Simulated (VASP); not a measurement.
The system is CaCu2Cl4.

```
Ca Cu Cl
1.0
    -3.91621    3.91621    3.21710
     3.91621   -3.91621    3.21710
     3.91621    3.91621   -3.21710
Ca Cu Cl
1 2 4
Direct
  0.00000 0.00000 0.00000
  0.75000 0.25000 0.50000
  0.25000 0.75000 0.50000
  0.30091 0.30091 0.60182
  0.69909 0.69909 0.39818
  0.30091 0.69909 0.00000
  0.69909 0.30091 0.00000
```

- Program: VASP 6.6.1
- Task: relaxation of cell and atoms
- Functional: PBEsol
- Potentials or basis: VASP PAW PBE potentials, release 64 (Ca_sv, Cu, Cl)
- Cutoff: 600 eV
- k mesh: 4 × 4 × 4
- Occupations: fermi-dirac, width 0.03 eV
- Spin: no spin polarisation

At the start: pressure -8.4 GPa; volume 28.19 Å³/atom.

**Question.** Where does the relaxation end?

**Answer.** Over 11 steps the energy falls by 548.9 meV/atom and the volume is 20.10 Å³/atom (-28.7 %); space group I4/mmm (No. 139, to 0.1 Å) before and after.

Step by step:
| step | energy change (eV) | largest force (eV/Å) | pressure (GPa) | volume (Å³) |
| --- | --- | --- | --- | --- |
| 1 | 0.0000 | 1.3177 | -8.35 | 197.36 |
| 2 | -2.2987 | 1.4977 | -6.32 | 158.25 |
| 3 | -3.2106 | 1.3923 | 1.04 | 130.79 |
| 4 | -3.2116 | 1.3420 | 2.72 | 127.47 |
| 5 | -3.2153 | 1.3614 | 2.10 | 128.67 |
| 6 | -3.5875 | 0.5783 | 2.99 | 128.76 |
| 7 | -3.6787 | 0.1768 | 4.56 | 128.81 |
| 8 | -3.8341 | 0.1085 | -0.39 | 142.81 |
| 9 | -3.8370 | 0.1166 | 0.08 | 140.99 |
| 10 | -3.8414 | 0.0518 | 0.04 | 140.80 |
| 11 | -3.8422 | 0.0066 | 0.03 | 140.67 |

Final structure:
```
CELL_PARAMETERS angstrom
-3.36702 3.36702 3.10206
3.36702 -3.36702 3.10206
3.36702 3.36702 -3.10206
ATOMIC_POSITIONS crystal
Ca 0.00000 0.00000 0.00000
Cu 0.75000 0.25000 0.50000
Cu 0.25000 0.75000 0.50000
Cl 0.26980 0.26980 0.53959
Cl 0.73020 0.73020 0.46041
Cl 0.26980 0.73020 0.00000
Cl 0.73020 0.26980 0.00000
```

Caveat: the volume moved by over 15 % at a fixed basis, so the end points are rough; the PAW data sets were made with another functional, which shifts forces and pressure a little.

The PBEsol cell relaxation behind this (7 atoms in its input) needed 54 min of wall time on one MPI rank of virtual AMD Turin. The command was `mpirun -np 1 vasp_std > vasp.out`. The host was shared with other jobs, which can slow a run.
